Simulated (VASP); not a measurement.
# AlN in VASP: single point with PBE

Aim: the single point of AlN with PBE.

Program: VASP 6.6.1. These are calculated values, not measurements. Logs are shortened: lines on timing, memory, paths and dates and some standing lists are left out, and cuts for length are marked.

### Step 1. The cell of the first run

The cell holds a slab with vacuum, 8 atoms: a = 3.113 Å, b = 3.113 Å, c = 25.364 Å, α = 90.00°, β = 90.00°, γ = 120.00°.

### Step 2. Single point, PBE

Input file INCAR:

```
SYSTEM = AlN
PREC     = Accurate       ! precision mode
ENCUT    = 520            ! plane-wave cutoff, eV
EDIFF    = 1E-6           ! SCF threshold, eV
ISMEAR   = -1             ! smearing method
SIGMA    = 0.1            ! smearing width, eV
LREAL    = .FALSE.        ! projectors in reciprocal space
LASPH    = .TRUE.         ! aspherical terms in the spheres
NELM     = 120            ! most SCF steps
ALGO     = Normal         ! electronic algorithm
ISIF     = 2              ! what is computed and relaxed
LWAVE    = .FALSE.        ! write WAVECAR
LCHARG   = .TRUE.         ! write CHGCAR
LDIPOL   = .TRUE.       
IDIPOL   = 3            
DIPOL    = 0.5 0.5 0.500
GGA      = PE             ! functional
LELF     = .TRUE.         ! ELF
LVHAR    = .TRUE.       
LVACPOTAV= .TRUE.       
NBANDS   = 26             ! bands
GGA_COMPAT= .FALSE.      
NELMDL   = -8
```

Input file KPOINTS:

```
Automatic mesh
0
G
  6 6 1
  0 0 0
```

Input file POSCAR:

```
AlN
1.0
    3.1130000000      0.0000000000      0.0000000000
   -1.5565000000      2.6959370000      0.0000000000
    0.0000000000      0.0000000000     25.3642800000
Al N
4 4
Direct
    0.3333333333      0.6666666667      0.3154041826
    0.6666666667      0.3333333333      0.4135934472
    0.3333333333      0.6666666667      0.5117827118
    0.6666666667      0.3333333333      0.6099719763
    0.3333333333      0.6666666667      0.3900280237
    0.6666666667      0.3333333333      0.4882172882
    0.3333333333      0.6666666667      0.5864065528
    0.6666666667      0.3333333333      0.6845958174
```

Potentials or basis: VASP PAW PBE potentials, release 64 (Al, N).

Launch:

```
> cat potpaw_PBE.64/Al/POTCAR potpaw_PBE.64/N/POTCAR > POTCAR
> mpirun -np 1 vasp_std > vasp.out
```

OUTCAR:

```text
SYSTEM = AlN
   PREC = Accurate
   ENCUT = 520
   EDIFF = 1E-6
   ISMEAR = -1
   LREAL = .FALSE.
   LASPH = .TRUE.
   NELM = 120
   ISIF = 2
   GGA = PE
   NELMDL = -8

 ion  position               nearest neighbor table
   1  0.333  0.667  0.315-   5 1.89   2 3.07   2 3.07   2 3.07
   2  0.667  0.333  0.414-   6 1.89   5 1.89   5 1.89   5 1.89   3 3.07   1 3.07   1 3.07   3 3.07
                             3 3.07   1 3.07
   3  0.333  0.667  0.512-   7 1.89   6 1.89   6 1.89   6 1.89   4 3.07   2 3.07   4 3.07   4 3.07
                             2 3.07   2 3.07
   4  0.667  0.333  0.610-   8 1.89   7 1.89   7 1.89   7 1.89   3 3.07   3 3.07   3 3.07
   5  0.333  0.667  0.390-   1 1.89   2 1.89   2 1.89   2 1.89
   6  0.667  0.333  0.488-   2 1.89   3 1.89   3 1.89   3 1.89
   7  0.333  0.667  0.586-   3 1.89   4 1.89   4 1.89   4 1.89
   8  0.667  0.333  0.685-   4 1.89

  LATTYP: Found a hexagonal cell.
 ALAT       =     3.1130000000
 C/A-ratio  =     8.1478573723

  Lattice vectors:

 A1 = (   3.1130000000,   0.0000000000,   0.0000000000)
 A2 = (  -1.5565000000,   2.6959370000,   0.0000000000)
 A3 = (   0.0000000000,   0.0000000000,  25.3642800000)

Analysis of symmetry for initial positions (statically):
=====================================================================
 Subroutine PRICEL returns:
 Original cell was already a primitive cell.

 Routine SETGRP: Setting up the symmetry group for a
 hexagonal supercell.

 Subroutine GETGRP returns: Found  6 space group operations
 (whereof  6 operations were pure point group operations)
 out of a pool of 24 trial point group operations.

The static configuration has the point symmetry C_3v.

Analysis of symmetry for dynamics (positions and initial velocities):
=====================================================================
 Subroutine PRICEL returns:
 Original cell was already a primitive cell.

 Routine SETGRP: Setting up the symmetry group for a
 hexagonal supercell.

 Subroutine GETGRP returns: Found  6 space group operations
 (whereof  6 operations were pure point group operations)
 out of a pool of 24 trial point group operations.

The dynamic configuration has the point symmetry C_3v.

 Subroutine INISYM returns: Found  6 space group operations
 (whereof  6 operations are pure point group operations),
 and found     1 'primitive' translations

----------------------------------------------------------------------------------------

                                     Primitive cell

  volume of cell :     212.8685

  direct lattice vectors                    reciprocal lattice vectors
     3.113000000  0.000000000  0.000000000     0.321233537  0.185464275  0.000000000
    -1.556500000  2.695937000  0.000000000     0.000000000  0.370928549  0.000000000
     0.000000000  0.000000000 25.364280000     0.000000000  0.000000000  0.039425523

  length of vectors
     3.113000000  3.112999929 25.364280000     0.370928541  0.370928549  0.039425523

  position of ions in fractional coordinates (direct lattice)
     0.333333333  0.666666667  0.315404183
     0.666666667  0.333333333  0.413593447
     0.333333333  0.666666667  0.511782712
     0.666666667  0.333333333  0.609971976
     0.333333333  0.666666667  0.390028024
     0.666666667  0.333333333  0.488217288
     0.333333333  0.666666667  0.586406553
     0.666666667  0.333333333  0.684595817

  ion indices of the primitive-cell ions
   primitive index   ion index
                 1           1
                 2           2
                 3           3
                 4           4
                 5           5
                 6           6
                 7           7
                 8           8

----------------------------------------------------------------------------------------

 KPOINTS: Automatic mesh

Automatic generation of k-mesh.
 Grid dimensions read from file:
 generate k-points for:    6    6    1

 Generating k-lattice:

  Cartesian coordinates                     Fractional coordinates (reciprocal lattice)
     0.053538923  0.030910712  0.000000000     0.166666667  0.000000000  0.000000000
     0.000000000  0.061821425  0.000000000     0.000000000  0.166666667  0.000000000
     0.000000000  0.000000000  0.039425523     0.000000000  0.000000000  1.000000000

  Length of vectors
     0.061821423  0.061821425  0.039425523

  Shift w.r.t. Gamma in fractional coordinates (k-lattice)
     0.000000000  0.000000000  0.000000000

 Subroutine IBZKPT returns following result:
 ===========================================

 Found      7 irreducible k-points:

 Following reciprocal coordinates:
            Coordinates               Weight
  0.000000  0.000000  0.000000      1.000000
  0.166667  0.000000  0.000000      6.000000
  0.333333  0.000000  0.000000      6.000000
  0.500000  0.000000  0.000000      3.000000
  0.166667  0.166667  0.000000      6.000000
  0.333333  0.166667  0.000000     12.000000
  0.333333  0.333333  0.000000      2.000000
   k-points           NKPTS =      7   k-points in BZ     NKDIM =      7   number of bands    NBANDS=     26
   number of dos      NEDOS =    301   number of ions     NIONS =      8
   total plane-waves  NPLWV = 110592
   dimension x,y,z NGX =    24 NGY =   24 NGZ =  192
   dimension x,y,z NGXF=    48 NGYF=   48 NGZF=  384
   ions per type =               4   4
   NGX,Y,Z   is equivalent  to a cutoff of  12.82, 12.82, 12.58 a.u.
   NGXF,Y,Z  is equivalent  to a cutoff of  25.63, 25.63, 25.17 a.u.
 SYSTEM =  AlN
   PREC   = accura    normal or accurate (medium, high low for compatibility)
   ISTART =      0    job   : 0-new  1-cont  2-samecut
   ICHARG =      2    charge: 1-file 2-atom 10-const
   ISPIN  =      1    spin polarized calculation?
   LNONCOLLINEAR =      F non collinear calculations
   LSORBIT =      F    spin-orbit coupling
   LASPH  =      T    aspherical Exc in radial PAW
   ENCUT  =  520.0 eV  38.22 Ry    6.18 a.u.   5.79  5.79 47.16*2*pi/ulx,y,z
   NELM   =    120;   NELMIN=  2; NELMDL= -8     # of ELM steps
   EDIFF  = 0.1E-05   stopping-criterion for ELM
   LREAL  =      F    real-space projection
   EDIFFG = 0.1E-04   stopping-criterion for IOM
   NSW    =      0    number of steps for IOM
   IBRION =     -1    ionic relax: 0-MD 1-quasi-New 2-CG
   NFREE  =      0    steps in history (QN), initial steepest desc. (CG)
   ISIF   =      2    stress and relaxation
   ISYM   =      2    0-nonsym 1-usesym 2-fastsym
   POTIM  = 0.5000    time-step for ionic-motion
   TEBEG  =    0.0;   TEEND  =   0.0 temperature during run
   PSTRESS=    0.0 pullay stress
   NELECT =      32.0000    total number of electrons
   NUPDOWN=      -1.0000    fix difference up-down
   EMIN   =  10.00;   EMAX   =-10.00  energy-range for DOS
   EFERMI =   0.00;   METHOD = LEGACY
   ISMEAR =    -1;   SIGMA  =   0.10  broadening in eV -4-tet -1-fermi 0-gaus
   EFERMI_NEDOS =   21; number of points for ismear=-14 and -15
   IALGO  =     38    algorithm
   IMIX   =      4    mixing-type and parameters
     AMIX     =   0.40;   BMIX     =  1.00
     AMIX_MAG =   1.60;   BMIX_MAG =  1.00
  volume/ion in A,a.u.               =      26.61       179.56
  Fermi-wavevector in a.u.,A,eV,Ry     =   0.870471  1.644952 10.309406  0.757720
  Thomas-Fermi vector in A             =   1.989441
   LORBIT       =      0    0 simple, 1 ext, 2 COOP (PROOUT), +10 PAW based schemes
   GGA     = PE    functional components
   LHFCALC =     F    Hartree Fock is set to
   AEXX    =    0.0000 exact exchange contribution
   IVDW    =     0    specifies the selected vdW correction
   LEPSILON=     F    determine dielectric tensor
   LRPA    =     F    only Hartree local field effects (RPA)
 non-spin polarized calculation
  energy-cutoff  :      520.00
  volume of cell :      212.87
 maximum number of plane-waves:      5762
 NGX is ok and might be reduce to    24

 dipolmoment           0.000000      0.000000     -0.013199 electrons x Angstroem

 number of electron      31.9999996 magnetization

 dipolmoment           0.000000      0.000000      0.250266 electrons x Angstroem

 Free energy of the ion-electron system (eV)
  ---------------------------------------------------
  ext. energy  EPLUGINS =         0.00000000
  ---------------------------------------------------
  free energy    TOTEN  =       -51.20383095 eV

  energy without entropy =      -51.12610625  energy(sigma->0) =      -51.16496860

 E-fermi :  -0.8570     XC(G=0):  -5.2530

 val. band max:       -0.9504793681   @ k =   0.3333   0.3333   0.0000
 cond. band min:      -0.7031253146   @ k =   0.3333   0.1667   0.0000
 fundamental gap:      0.2473540535
 Fermi energy:        -0.8569752529

 k-point     1 :       0.0000    0.0000    0.0000
  band No.  band energies     occupation
      1     -17.6925      2.00000
      2     -16.6660      2.00000
      3     -15.6167      2.00000
      4     -13.3790      2.00000
      5      -8.8449      2.00000
      6      -6.8751      2.00000
[... 18 lines left out ...]
     25       7.7178      0.00000
     26       8.0523      0.00000

 k-point     2 :       0.1667    0.0000    0.0000
  band No.  band energies     occupation
      1     -17.3731      2.00000
      2     -16.3754      2.00000
      3     -15.3602      2.00000
      4     -13.2188      2.00000
      5      -8.4031      2.00000
      6      -6.6787      2.00000
[... 18 lines left out ...]
     25       6.7731      0.00000
[... 115 lines left out ...]
     25       6.8149      0.00000
     26       7.1793      0.00000

 k-point     7 :       0.3333    0.3333    0.0000
  band No.  band energies     occupation
      1     -15.8288      2.00000
      2     -15.1083      2.00000
      3     -14.2644      2.00000
      4     -12.6443      2.00000
      5      -7.4488      2.00000
      6      -7.2861      2.00000
[... 18 lines left out ...]
     25       6.6926      0.00000
     26       6.7825      0.00000

------------------------ aborting loop because EDIFF is reached ----------------------------------------

  FORCE on cell =-STRESS in cart. coord.  units (eV):
  Direction    XX          YY          ZZ          XY          YZ          ZX
  --------------------------------------------------------------------------------------
  -------------------------------------------------------------------------------------
  Total       -2.5322391     -2.5322389      3.0371173      0.0000000      0.0000000      0.0000000
  in kB      -19.0591657    -19.0591646     22.8591854      0.0000000      0.0000000      0.0000000
  external PRESSURE =      -5.0863816 kB  Pullay stress =       0.0000000 kB

 VOLUME and BASIS-vectors are now :
 -----------------------------------------------------------------------------
  energy-cutoff  :      520.00
  volume of cell :      212.87
      direct lattice vectors                 reciprocal lattice vectors
     3.113000000  0.000000000  0.000000000     0.321233537  0.185464275  0.000000000
    -1.556500000  2.695937000  0.000000000     0.000000000  0.370928549  0.000000000
     0.000000000  0.000000000 25.364280000     0.000000000  0.000000000  0.039425523

 POSITION                                       TOTAL-FORCE (eV/Angst)
 -----------------------------------------------------------------------------------
     -0.00000      1.79729      8.00000         0.000000      0.000000     -0.310980
      1.55650      0.89865     10.49050         0.000000      0.000000      0.485144
     -0.00000      1.79729     12.98100         0.000000      0.000000      0.651664
      1.55650      0.89865     15.47150         0.000000      0.000000      0.166624
     -0.00000      1.79729      9.89278        -0.000000     -0.000000     -0.201677
      1.55650      0.89865     12.38328         0.000000     -0.000000     -0.655228
     -0.00000      1.79729     14.87378        -0.000000     -0.000000     -0.755492
      1.55650      0.89865     17.36428         0.000000      0.000000      0.619945
 -----------------------------------------------------------------------------------
    total drift:                               -0.000000     -0.000002      0.000197

  FREE ENERGIE OF THE ION-ELECTRON SYSTEM (eV)
  ---------------------------------------------------
  free  energy   TOTEN  =       -51.2038309453 eV

  energy  without entropy=      -51.1261062454  energy(sigma->0) =      -51.16496860

 vacuum level on the upper side and lower side of the slab         8.323         2.927
```

It took 2 min on 1 thread of Intel Xeon (Emerald Rapids), shared host; peak memory 0.33 GiB.

Results:

* Free energy: -51.2038 eV
* Largest force: 0.755 eV/Å
* Band gap on the k mesh: zero (bands 16 and 17 overlap by 1.50 eV)

Forces in eV/Å, atoms in the order of the input:
```
Al   0.000  0.000 -0.311
Al   0.000  0.000  0.485
Al   0.000  0.000  0.652
Al   0.000  0.000  0.167
N    0.000  0.000 -0.202
N    0.000  0.000 -0.655
N    0.000  0.000 -0.755
N    0.000  0.000  0.620
```

Caveat: the k points lie up to 0.39 Å⁻¹ apart, too coarse for converged energies and pressures of a metal.

The gap in the log of VASP goes by the Fermi energy; the results here count the filled bands.